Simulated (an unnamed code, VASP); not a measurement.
**P: VASP beside the unnamed code**

File POSCAR:

```
P
1.0
    3.2572956256      0.0000000000      0.0000000000
   -1.6286478128      2.8209007594      0.0000000000
    0.0000000000      0.0000000000      3.0435356002
P
1
Direct
    0.0000000000      0.0000000000      0.0000000000
```

The input INCAR.step1:

```
SYSTEM = P
PREC     = Accurate       ! precision mode
ENCUT    = 600            ! plane-wave cutoff, eV
ISMEAR   = 0              ! smearing method
SIGMA    = 0.1            ! smearing width, eV
LREAL    = .False.        ! projectors in reciprocal space
LASPH    = .True.         ! aspherical terms in the spheres
NELM     = 60             ! most SCF steps
GGA      = PE             ! functional
ALGO     = Normal         ! electronic algorithm
EDIFF    = 1E-4           ! SCF threshold, eV
LWAVE    = .True.         ! write WAVECAR
LCHARG   = .False.        ! write CHGCAR
```

The input INCAR.step2:

```
SYSTEM = P
PREC     = Accurate       ! precision mode
ENCUT    = 600            ! plane-wave cutoff, eV
EDIFF    = 1E-6           ! SCF threshold, eV
ISMEAR   = 0              ! smearing method
SIGMA    = 0.1            ! smearing width, eV
LREAL    = .False.        ! projectors in reciprocal space
LASPH    = .True.         ! aspherical terms in the spheres
NELM     = 60             ! most SCF steps
ALGO     = Normal         ! electronic algorithm
ISIF     = 3              ! what is computed and relaxed
LWAVE    = .False.        ! write WAVECAR
LCHARG   = .False.        ! write CHGCAR
METAGGA  = R2SCAN         ! meta-GGA
LMIXTAU  = .True.       
IBRION   = 2              ! ionic algorithm
NSW      = 90             ! ionic steps
EDIFFG   = -0.04          ! ionic threshold
ISTART   = 1
```

KPOINTS

```
regular mesh
0
Gamma
  6 6 6
  0 0 0
```

Input for the unnamed code:

```yaml
crystal:
  lattice:
    - [3.2572956256, 0.0, 0.0]
    - [-1.6286478128, 2.8209007594, 0.0]
    - [0.0, 0.0, 3.0435356002]
  atoms:
    - { symbol: P, position: [0.0, 0.0, 0.0] }
basis:
  ecutwfc: 500
kpoints:
  mp_grid: { grid: [6, 6, 6] }
hamiltonian:
  xc: r2scan
scf:
  occupations: { method: gaussian, width: 0.1 }
  lower_state_search: "off"
output:
  forces: true
  stress: true
  eigenvalues: true
relax:
  adjacent_minimum: "off"
  f_tol: 0.04
  max_steps: 70
  cell: { stress_tol: 0.4 }
```

Alike in both runs: task relaxation of cell and atoms; functional r2SCAN; k mesh 6 × 6 × 6; occupations gaussian, width 0.1 eV; no spin polarisation.

|  | VASP | unnamed code |
| --- | --- | --- |
| version | VASP 6.6.1 | unnamed code |
| potentials or method | VASP PAW PBE potentials, release 64 (P), cutoff 600 eV | scalar-relativistic, plane waves, PAW |
| valence electrons in the cell | 5 | 5 |

The unnamed code gave:

* gap on the k mesh at the Fermi level, each at its own relaxed structure (eV): none
* relaxed volume (Å³/atom): 14.43
* relaxed cell length with the largest relative difference (Å): 2.590

Question: Which values does VASP return?

Answer: gap on the k mesh at the Fermi level, each at its own relaxed structure (eV): none; relaxed volume (Å³/atom): 14.39; relaxed cell length with the largest relative difference (Å): 2.587.

VASP's potentials were made for PBE, not for r2SCAN. A gap of «none» marks a metal or a gap that the smearing closes.

The k mesh is coarse, so the values compare programs but aren't converged. Noted on VASP's run: the volume moved by over 15 %.
